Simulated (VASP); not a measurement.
A run of VASP 6.6.1 is set up as follows.

INCAR

```
SYSTEM = W2AuN3
ALGO     = Normal         ! electronic algorithm
EDIFF    = 1E-6           ! SCF threshold, eV
ENCUT    = 700            ! plane-wave cutoff, eV
GGA      = PE             ! functional
GGA_COMPAT= .False.      
ISIF     = 2              ! what is computed and relaxed
ISMEAR   = 0              ! smearing method
LASPH    = .True.         ! aspherical terms in the spheres
LCHARG   = .True.         ! write CHGCAR
LELF     = .True.         ! ELF
LREAL    = .False.        ! projectors in reciprocal space
LVHAR    = .True.       
LWAVE    = .False.        ! write WAVECAR
NBANDS   = 40             ! bands
NELM     = 120            ! most SCF steps
PREC     = Accurate       ! precision mode
SIGMA    = 0.15           ! smearing width, eV
```

The input KPOINTS:

```
k-points
0
Gamma
  3 3 3
  0 0 0
```

Contents of POSCAR:

```
W2AuN3
1.0
    5.2984558384      0.0000000030      0.0000000000
   -2.6492279218      4.5885973554      0.0000000000
    0.0000000000      0.0000000000      2.8805628788
W Au N
2 1 3
Direct
    0.6666666667      0.3333333333      0.9578509521
    0.3333333333      0.6666666667      0.9578509521
    0.0000000000      0.0000000000      0.9414825333
    0.5000000000      0.5000000000      0.4454841709
    0.5000000000      0.0000000000      0.4454841709
    0.0000000000      0.5000000000      0.4454841709
```

Potentials or basis: VASP PAW PBE potentials, release 64 (W_sv, Au_sv_GW, N).

Launch:

```console
$ cat potpaw_PBE.64/W_sv/POTCAR potpaw_PBE.64/Au_sv_GW/POTCAR potpaw_PBE.64/N/POTCAR > POTCAR
$ mpirun -np 1 vasp_std > vasp.out
```

Q: Predict the largest force.

A: 0.021 eV/Å.

Q: What does it give for the band gap on the k mesh?

A: Zero (bands 31 and 32 overlap by 0.73 eV).

Q: Predict the pressure.

A: 0.9 GPa.

Stress tensor (GPa, compression positive):
```
0.63 0.00 0.00
0.00 0.63 0.00
0.00 0.00 1.36
```

Caveat: the k points lie up to 0.73 Å⁻¹ apart, too coarse for converged energies and pressures of a metal; spin-orbit coupling is left out, which moves the levels of the heavy elements.

The PBE single point behind this (6 atoms in its input) took 43 s (wall time) on one MPI rank of Intel Xeon Platinum 8259CL (Skylake/Cascade Lake). The host was shared, so the time is rough.
